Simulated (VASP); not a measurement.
# AlB3P4 (P-43m) in VASP: relaxation of cell and atoms with PBE

Aim: the relaxation of cell and atoms of AlB3P4 with PBE.

Program: VASP 6.6.1. These are calculated values, not measurements. Logs are shortened: lines on timing, memory, paths and dates and some standing lists are left out, and cuts for length are marked.

## Step 1: The cell of the first run

The structure is cubic, space group P-43m (No. 215). The conventional cell has a = 4.819 Å, b = 4.819 Å, c = 4.819 Å, α = 90.00°, β = 90.00°, γ = 90.00°. Al (site symmetry -43m) has 4 P at 2.24 Å within 3.0 Å. Within 2.7 Å of B (site symmetry -42m) lie 4 P at 2.04 Å. P (site symmetry 3m) has 3 B at 2.04 Å and 1 Al at 2.24 Å within 2.7 Å.

## Step 2: Relaxation of cell and atoms, PBE

Input file INCAR:

```
SYSTEM = AlB3P4
ALGO = Normal
EDIFF = 1E-7
EDIFFG = -0.01
ENCUT = 500
GGA = PE
GGA_COMPAT = .False.
IBRION = 2
ISIF = 3
ISMEAR = 0
LASPH = .True.
LCHARG = .False.
LREAL = .False.
LWAVE = .False.
NELM = 120
NELMIN = 4
NSW = 100
PREC = Accurate
SIGMA = 0.02
```

Input file KPOINTS:

```
k-points
0
Gamma
  6 6 6
  0 0 0
```

Input file POSCAR:

```
AlB3P4
1.0
    4.8189775865      0.0000000000      0.0000000000
    0.0000000000      4.8189775865      0.0000000000
    0.0000000000      0.0000000000      4.8189775865
Al B P
1 3 4
Direct
    0.0000000000      0.0000000000      0.0000000000
    0.0000000000      0.5000000000      0.5000000000
    0.5000000000      0.0000000000      0.5000000000
    0.5000000000      0.5000000000      0.0000000000
    0.2683320117      0.2683320117      0.7316679883
    0.2683320117      0.7316679883      0.2683320117
    0.7316679883      0.2683320117      0.2683320117
    0.7316679883      0.7316679883      0.7316679883
```

Potentials or basis: VASP PAW PBE potentials, release 64 (Al, B, P).

Started as:

```sh
$ cat potpaw_PBE.64/Al/POTCAR potpaw_PBE.64/B/POTCAR potpaw_PBE.64/P/POTCAR > POTCAR
$ mpirun -np 1 vasp_std > vasp.out
```

OUTCAR:

```text
SYSTEM = AlB3P4
   EDIFF = 1E-7
   EDIFFG = -0.01
   ENCUT = 500
   GGA = PE
   IBRION = 2
   ISIF = 3
   ISMEAR = 0
   LASPH = .True.
   LREAL = .False.
   NELM = 120
   NELMIN = 4
   NSW = 100
   PREC = Accurate

 ion  position               nearest neighbor table
   1  0.000  0.000  0.000-   5 2.24   6 2.24   7 2.24   8 2.24
   2  0.000  0.500  0.500-   5 2.04   6 2.04   7 2.04   8 2.04
   3  0.500  0.000  0.500-   5 2.04   6 2.04   7 2.04   8 2.04
   4  0.500  0.500  0.000-   5 2.04   6 2.04   7 2.04   8 2.04
   5  0.268  0.268  0.732-   2 2.04   3 2.04   4 2.04   1 2.24
   6  0.268  0.732  0.268-   2 2.04   3 2.04   4 2.04   1 2.24
   7  0.732  0.268  0.268-   2 2.04   3 2.04   4 2.04   1 2.24
   8  0.732  0.732  0.732-   2 2.04   3 2.04   4 2.04   1 2.24

  LATTYP: Found a simple cubic cell.
 ALAT       =     4.8189775865

  Lattice vectors:

 A1 = (   4.8189775865,   0.0000000000,   0.0000000000)
 A2 = (   0.0000000000,   4.8189775865,   0.0000000000)
 A3 = (   0.0000000000,   0.0000000000,   4.8189775865)

Analysis of symmetry for initial positions (statically):
=====================================================================
 Subroutine PRICEL returns:
 Original cell was already a primitive cell.

 Routine SETGRP: Setting up the symmetry group for a
 simple cubic supercell.

 Subroutine GETGRP returns: Found 24 space group operations
 (whereof 24 operations were pure point group operations)
 out of a pool of 48 trial point group operations.

The static configuration has the point symmetry T_d .

Analysis of symmetry for dynamics (positions and initial velocities):
=====================================================================
 Subroutine PRICEL returns:
 Original cell was already a primitive cell.

 Routine SETGRP: Setting up the symmetry group for a
 simple cubic supercell.

 Subroutine GETGRP returns: Found 24 space group operations
 (whereof 24 operations were pure point group operations)
 out of a pool of 48 trial point group operations.

The dynamic configuration has the point symmetry T_d .

 Subroutine INISYM returns: Found 24 space group operations
 (whereof 24 operations are pure point group operations),
 and found     1 'primitive' translations

----------------------------------------------------------------------------------------

                                     Primitive cell

  volume of cell :     111.9089

  direct lattice vectors                    reciprocal lattice vectors
     4.818977586  0.000000000  0.000000000     0.207512897  0.000000000  0.000000000
     0.000000000  4.818977586  0.000000000     0.000000000  0.207512897  0.000000000
     0.000000000  0.000000000  4.818977586     0.000000000  0.000000000  0.207512897

  length of vectors
     4.818977586  4.818977586  4.818977586     0.207512897  0.207512897  0.207512897

  position of ions in fractional coordinates (direct lattice)
     0.000000000  0.000000000  0.000000000
     0.000000000  0.500000000  0.500000000
     0.500000000  0.000000000  0.500000000
     0.500000000  0.500000000  0.000000000
     0.268332012  0.268332012  0.731667988
     0.268332012  0.731667988  0.268332012
     0.731667988  0.268332012  0.268332012
     0.731667988  0.731667988  0.731667988

  ion indices of the primitive-cell ions
   primitive index   ion index
                 1           1
                 2           2
                 3           3
                 4           4
                 5           5
                 6           6
                 7           7
                 8           8

----------------------------------------------------------------------------------------

 KPOINTS: k-points

Automatic generation of k-mesh.
 Grid dimensions read from file:
 generate k-points for:    6    6    6

 Generating k-lattice:

  Cartesian coordinates                     Fractional coordinates (reciprocal lattice)
     0.034585483  0.000000000  0.000000000     0.166666667  0.000000000  0.000000000
     0.000000000  0.034585483  0.000000000     0.000000000  0.166666667  0.000000000
     0.000000000  0.000000000  0.034585483     0.000000000  0.000000000  0.166666667

  Length of vectors
     0.034585483  0.034585483  0.034585483

  Shift w.r.t. Gamma in fractional coordinates (k-lattice)
     0.000000000  0.000000000  0.000000000

 Subroutine IBZKPT returns following result:
 ===========================================

 Found     20 irreducible k-points:

 Following reciprocal coordinates:
            Coordinates               Weight
  0.000000  0.000000  0.000000      1.000000
  0.166667  0.000000  0.000000      6.000000
  0.333333  0.000000  0.000000      6.000000
  0.500000  0.000000  0.000000      3.000000
  0.166667  0.166667  0.000000     12.000000
  0.333333  0.166667  0.000000     24.000000
[... 12 lines left out ...]
  0.500000  0.500000  0.333333      6.000000
  0.500000  0.500000  0.500000      1.000000
   k-points           NKPTS =     20   k-points in BZ     NKDIM =     20   number of bands    NBANDS=     21
   number of dos      NEDOS =    301   number of ions     NIONS =      8
   total plane-waves  NPLWV =  46656
   dimension x,y,z NGX =    36 NGY =   36 NGZ =   36
   dimension x,y,z NGXF=    72 NGYF=   72 NGZF=   72
   ions per type =               1   3   4
   NGX,Y,Z   is equivalent  to a cutoff of  12.42, 12.42, 12.42 a.u.
   NGXF,Y,Z  is equivalent  to a cutoff of  24.84, 24.84, 24.84 a.u.
 SYSTEM =  AlB3P4
   PREC   = accura    normal or accurate (medium, high low for compatibility)
   ISTART =      0    job   : 0-new  1-cont  2-samecut
   ICHARG =      2    charge: 1-file 2-atom 10-const
   ISPIN  =      1    spin polarized calculation?
   LNONCOLLINEAR =      F non collinear calculations
   LSORBIT =      F    spin-orbit coupling
   LASPH  =      T    aspherical Exc in radial PAW
   ENCUT  =  500.0 eV  36.75 Ry    6.06 a.u.   8.79  8.79  8.79*2*pi/ulx,y,z
   NELM   =    120;   NELMIN=  4; NELMDL= -5     # of ELM steps
   EDIFF  = 0.1E-06   stopping-criterion for ELM
   LREAL  =      F    real-space projection
   EDIFFG = -.1E-01   stopping-criterion for IOM
   NSW    =    100    number of steps for IOM
   IBRION =      2    ionic relax: 0-MD 1-quasi-New 2-CG
   NFREE  =      1    steps in history (QN), initial steepest desc. (CG)
   ISIF   =      3    stress and relaxation
   ISYM   =      2    0-nonsym 1-usesym 2-fastsym
   POTIM  = 0.5000    time-step for ionic-motion
   TEBEG  =    0.0;   TEEND  =   0.0 temperature during run
   PSTRESS=    0.0 pullay stress
   NELECT =      32.0000    total number of electrons
   NUPDOWN=      -1.0000    fix difference up-down
   EMIN   =  10.00;   EMAX   =-10.00  energy-range for DOS
   EFERMI =   0.00;   METHOD = LEGACY
   ISMEAR =     0;   SIGMA  =   0.02  broadening in eV -4-tet -1-fermi 0-gaus
   EFERMI_NEDOS =   21; number of points for ismear=-14 and -15
   IALGO  =     38    algorithm
   IMIX   =      4    mixing-type and parameters
     AMIX     =   0.40;   BMIX     =  1.00
     AMIX_MAG =   1.60;   BMIX_MAG =  1.00
  volume/ion in A,a.u.               =      13.99        94.40
  Fermi-wavevector in a.u.,A,eV,Ry     =   1.078541  2.038147 15.826981  1.163250
  Thomas-Fermi vector in A             =   2.214482
   LORBIT       =      0    0 simple, 1 ext, 2 COOP (PROOUT), +10 PAW based schemes
   GGA     = PE    functional components
   LHFCALC =     F    Hartree Fock is set to
   AEXX    =    0.0000 exact exchange contribution
   IVDW    =     0    specifies the selected vdW correction
   LEPSILON=     F    determine dielectric tensor
   LRPA    =     F    only Hartree local field effects (RPA)
 conjugate gradient relaxation of ions
 non-spin polarized calculation
 Gauss-broadening in eV      SIGMA  =   0.02
  energy-cutoff  :      500.00
  volume of cell :      111.91
 maximum number of plane-waves:      2897
 NGX is ok and might be reduce to    36

--------------------------------------- Ionic step        1  -------------------------------------------

 number of electron      32.0000002 magnetization

 Free energy of the ion-electron system (eV)
  ---------------------------------------------------
  ext. energy  EPLUGINS =         0.00000000
  ---------------------------------------------------
  free energy    TOTEN  =       -47.10611056 eV

  energy without entropy =      -47.10611056  energy(sigma->0) =      -47.10611056

------------------------ aborting loop because EDIFF is reached ----------------------------------------

  FORCE on cell =-STRESS in cart. coord.  units (eV):
  Direction    XX          YY          ZZ          XY          YZ          ZX
  --------------------------------------------------------------------------------------
  -------------------------------------------------------------------------------------
  Total       -0.3092899     -0.3092899     -0.3092899     -0.0000000     -0.0000000      0.0000000
  in kB       -4.4280412     -4.4280412     -4.4280412     -0.0000000     -0.0000000      0.0000000
  external PRESSURE =      -4.4280412 kB  Pullay stress =       0.0000000 kB

 VOLUME and BASIS-vectors are now :
 -----------------------------------------------------------------------------
  energy-cutoff  :      500.00
  volume of cell :      111.91
      direct lattice vectors                 reciprocal lattice vectors
     4.818977586  0.000000000  0.000000000     0.207512897  0.000000000  0.000000000
     0.000000000  4.818977586  0.000000000     0.000000000  0.207512897  0.000000000
     0.000000000  0.000000000  4.818977586     0.000000000  0.000000000  0.207512897
[... 127 lines left out ...]
 POSITION                                       TOTAL-FORCE (eV/Angst)
 -----------------------------------------------------------------------------------
      0.00000      0.00000      0.00000        -0.000000      0.000000     -0.000000
     -0.00000      2.40668      2.40668        -0.000000     -0.000000     -0.000000
      2.40668     -0.00000      2.40668        -0.000000     -0.000000     -0.000000
      2.40668      2.40668      0.00000        -0.000000     -0.000000     -0.000000
      1.29186      1.29186      3.52149         0.006958      0.006958     -0.006958
      1.29186      3.52149      1.29186         0.006958     -0.006958      0.006958
      3.52149      1.29186      1.29186        -0.006958      0.006958      0.006958
      3.52149      3.52149      3.52149        -0.006958     -0.006958     -0.006958
 -----------------------------------------------------------------------------------
    total drift:                                0.000000      0.000000      0.000000

  FREE ENERGIE OF THE ION-ELECTRON SYSTEM (eV)
  ---------------------------------------------------
  free  energy   TOTEN  =       -47.1066842380 eV

  energy  without entropy=      -47.1066842380  energy(sigma->0) =      -47.10668424

--------------------------------------- Ionic step        5  -------------------------------------------

 number of electron      32.0000002 magnetization

 Free energy of the ion-electron system (eV)
  ---------------------------------------------------
  ext. energy  EPLUGINS =         0.00000000
  ---------------------------------------------------
  free energy    TOTEN  =       -47.10669195 eV

  energy without entropy =      -47.10669195  energy(sigma->0) =      -47.10669195

 E-fermi :   6.7871     XC(G=0): -10.3204

 val. band max:        6.6910281401   @ k =   0.0000   0.0000   0.0000
 cond. band min:       7.6428091711   @ k =   0.0000   0.0000   0.0000
 fundamental gap:      0.9517810310
 Fermi energy:         6.7870679413

 k-point     1 :       0.0000    0.0000    0.0000
  band No.  band energies     occupation
      1      -7.8145      2.00000
      2      -3.7410      2.00000
      3      -3.7410      2.00000
      4      -3.7410      2.00000
      5      -1.7554      2.00000
      6      -1.7554      2.00000
[... 13 lines left out ...]
     20       7.8076      0.00000
     21       8.0497      0.00000
[... 476 lines left out ...]
 POSITION                                       TOTAL-FORCE (eV/Angst)
 -----------------------------------------------------------------------------------
      4.81340     -0.00000      0.00000        -0.000000     -0.000000     -0.000000
      4.81340      2.40670      2.40670        -0.000000     -0.000000     -0.000000
      2.40670      4.81340      2.40670        -0.000000     -0.000000     -0.000000
      2.40670      2.40670      0.00000        -0.000000     -0.000000      0.000000
      1.29219      1.29219      3.52121        -0.002486     -0.002486      0.002486
      1.29219      3.52121      1.29219        -0.002486      0.002486     -0.002486
      3.52121      1.29219      1.29219         0.002486     -0.002486     -0.002486
      3.52121      3.52121      3.52121         0.002486      0.002486      0.002486
 -----------------------------------------------------------------------------------
    total drift:                                0.000000      0.000000      0.000000

  FREE ENERGIE OF THE ION-ELECTRON SYSTEM (eV)
  ---------------------------------------------------
  free  energy   TOTEN  =       -47.1066919526 eV

  energy  without entropy=      -47.1066919526  energy(sigma->0) =      -47.10669195

 reached required accuracy - stopping structural energy minimisation
```

Wall time 97 s (1 thread of Intel Xeon 8481C, shared host); peak memory 0.22 GiB.

What came out:

```yaml
Free_energy: -47.1067 eV
Relaxed_volume: 13.94 Å³/atom
Relaxed_cell: a = 4.813 Å, b = 4.813 Å, c = 4.813 Å, α = 90.00°, β = 90.00°, γ = 90.00°
Space_group_after_relaxing_to_0.1_Å: P-43m (No. 215)
Energy_gained_by_relaxing: 0.1 meV/atom
Ionic_steps: 5
Pressure_after_relaxing: 0.0 GPa
Largest_force_after_relaxing: 0.004 eV/Å
Band_gap_on_the_k_mesh: 0.95 eV
```

Forces on the atoms (eV/Å):
```
Al   0.000  0.000  0.000
B    0.000  0.000  0.000
B    0.000  0.000  0.000
B    0.000  0.000  0.000
P   -0.002 -0.002  0.002
P   -0.002  0.002 -0.002
P    0.002 -0.002 -0.002
P    0.002  0.002  0.002
```

Step by step:
| step | energy change (eV) | largest force (eV/Å) | pressure (GPa) | volume (Å³) |
| --- | --- | --- | --- | --- |
| 1 | 0.0000 | 0.0165 | -0.44 | 111.91 |
| 2 | -0.0004 | 0.0093 | 0.28 | 111.28 |
| 3 | -0.0006 | 0.0120 | 0.02 | 111.51 |
| 4 | -0.0006 | 0.0121 | 0.01 | 111.52 |
| 5 | -0.0006 | 0.0043 | -0.01 | 111.52 |

Final structure:
```cif
data_structure
_symmetry_space_group_name_H-M 'P 1'
_symmetry_Int_Tables_number 1
_cell_length_a 4.8134
_cell_length_b 4.8134
_cell_length_c 4.8134
_cell_angle_alpha 90.000
_cell_angle_beta 90.000
_cell_angle_gamma 90.000
_cell_volume 111.52
loop_
_atom_site_label
_atom_site_type_symbol
_atom_site_fract_x
_atom_site_fract_y
_atom_site_fract_z
_atom_site_occupancy
Al1 Al 0.00000 0.00000 0.00000 1
B1 B 0.00000 0.50000 0.50000 1
B2 B 0.50000 0.00000 0.50000 1
B3 B 0.50000 0.50000 0.00000 1
P1 P 0.26846 0.26846 0.73154 1
P2 P 0.26846 0.73154 0.26846 1
P3 P 0.73154 0.26846 0.26846 1
P4 P 0.73154 0.73154 0.73154 1
```
